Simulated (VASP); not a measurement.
A run of VASP 6.6.1 is set up as follows.

INCAR

```
SYSTEM = SnO2
PREC = Accurate
ENCUT = 520
EDIFF = 1E-6
ISMEAR = 0
SIGMA = 0.05
LREAL = .FALSE.
LASPH = .TRUE.
NELM = 120
ALGO = Normal
ISIF = 2
LWAVE = .FALSE.
LCHARG = .FALSE.
LDIPOL = .TRUE.
IDIPOL = 3
DIPOL = 0.5 0.5 0.256
GGA = PE
IVDW = 12
NBANDS = 20
GGA_COMPAT = .FALSE.
NELMDL = -8
```

KPOINTS

```
regular mesh
0
G
  9 9 1
  0 0 0
```

File POSCAR:

```
SnO2
1.0
    3.0899079648      0.0000000000      0.0000000000
   -1.5449539824      2.6759387929      0.0000000000
    0.0000000000      0.0000000000     22.4214614144
Sn O
1 2
Direct
    0.0000000000      0.0000000000      0.2555750157
    0.3333333333      0.6666666667      0.3104494653
    0.3333333333      0.6666666667      0.2007005662
```

Potentials or basis: VASP PAW PBE potentials, release 64 (Sn_d, O).

Launch:

```bash
$ cat potpaw_PBE.64/Sn_d/POTCAR potpaw_PBE.64/O/POTCAR > POTCAR
$ mpirun -np 1 vasp_std > vasp.out
```

**Question.** Estimate the largest force.

**Answer.** 0.074 eV/Å.

**Question.** What does it give for the band gap on the k mesh?

**Answer.** 0.66 eV, indirect (least direct gap 1.35 eV).

Forces in eV/Å, atoms in the order of the input:
```
Sn   0.000  0.000  0.000
O    0.000  0.000  0.074
O    0.000  0.000 -0.074
```

Caveat: spin-orbit coupling is left out, which moves the levels of the heavy elements.

The PBE+D3(BJ) single point behind this (3 atoms in its input) took 2 min of wall time on one MPI rank of Intel Xeon 8259CL. The host was shared with other jobs.
